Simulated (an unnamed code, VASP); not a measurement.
Rh: VASP beside the unnamed code

File INCAR:

```
ALGO     = Normal         # electronic algorithm
EDIFF    = 1E-6           # SCF threshold, eV
ENCUT    = 500            # plane-wave cutoff, eV
GGA      = PE             # functional
GGA_COMPAT= F            
ISIF     = 2              # what is computed and relaxed
ISMEAR   = 0              # smearing method
LASPH    = T              # aspherical terms in the spheres
LCHARG   = F              # write CHGCAR
LREAL    = F              # projectors in reciprocal space
LWAVE    = F              # write WAVECAR
NBANDS   = 22             # bands
NELM     = 120            # most SCF steps
PREC     = Accurate       # precision mode
SIGMA    = 0.15           # smearing width, eV
```

KPOINTS

```
k-points
0
Gamma
  21 21 12
```

File POSCAR:

```
Rh
1.0
    2.8794130266      0.0000000000      0.0000000000
   -1.4397065133      2.4936448290      0.0000000000
    0.0000000000      0.0000000000      4.6338326521
Rh
2
Direct
    0.6666666667      0.3333333333      0.7500000000
    0.3333333333      0.6666666667      0.2500000000
```

Input for the unnamed code:

```yaml
crystal:
  lattice:
    - [2.8794130266, 0.0, 0.0]
    - [-1.4397065133, 2.493644829, 0.0]
    - [0.0, 0.0, 4.6338326521]
  atoms:
    - { symbol: Rh, position: [0.6666666667, 0.3333333333, 0.75] }
    - { symbol: Rh, position: [0.3333333333, 0.6666666667, 0.25] }
basis:
  ecutwfc: 420
kpoints:
  mp_grid: { grid: [21, 21, 12] }
hamiltonian:
  xc: pbe
  pseudopotentials: { kind: paw, paw: { folder: soft_1 } }
scf:
  occupations: { method: gaussian, width: 0.15 }
  lower_state_search: "off"
output:
  forces: true
  stress: true
  eigenvalues: true
```

Alike in both runs: task single point; functional PBE; k mesh 21 × 21 × 12; occupations gaussian, width 0.15 eV; no spin polarisation.

|  | VASP | unnamed code |
| --- | --- | --- |
| version | VASP 6.6.1 | unnamed code |
| potentials or method | VASP PAW PBE potentials, release 64 (Rh_pv) | scalar-relativistic, plane waves, PAW |
| plane-wave cutoff (eV) | 500 | 420 |
| valence electrons in the cell | 30 | 34 |

|  | VASP | unnamed code | unnamed code less VASP |
| --- | --- | --- | --- |
| gap on the k mesh at the Fermi level (eV) | none | none | - |
| pressure (GPa) | -27.1 | -27.1 | -0.05 |
| traceless stress, the component that is largest in VASP (GPa) | -0.43 | -0.44 | -0.016 |

A gap of «none» marks a metal or a gap that the smearing closes. The functional is the same, so the differences come from potentials, cutoffs and numerics. VASP's potentials hold 30 valence electrons a cell and the unnamed code's 34, so a difference there can come from the potentials and not from the codes.

How long it took:

|  | VASP | unnamed code |
| --- | --- | --- |
| wall time | not given | 11 s |
| run on | 1 core | 2 threads |
| processor | Intel Xeon Platinum 8488C (Sapphire Rapids) | Arm Neoverse N1 |
| launch command | `mpirun -np 1 vasp_std > vasp.out` | `dft run input.yaml --threads 2 --pin off --max-ram 4096MiB --backend cpu --events-out ev --progress --plain --runs-dir out` |

Each time is that of a single run on a host shared with other jobs, which can slow it. A time includes anything else that the run computed. The unnamed code was a development build. These times show the scale of the cost.
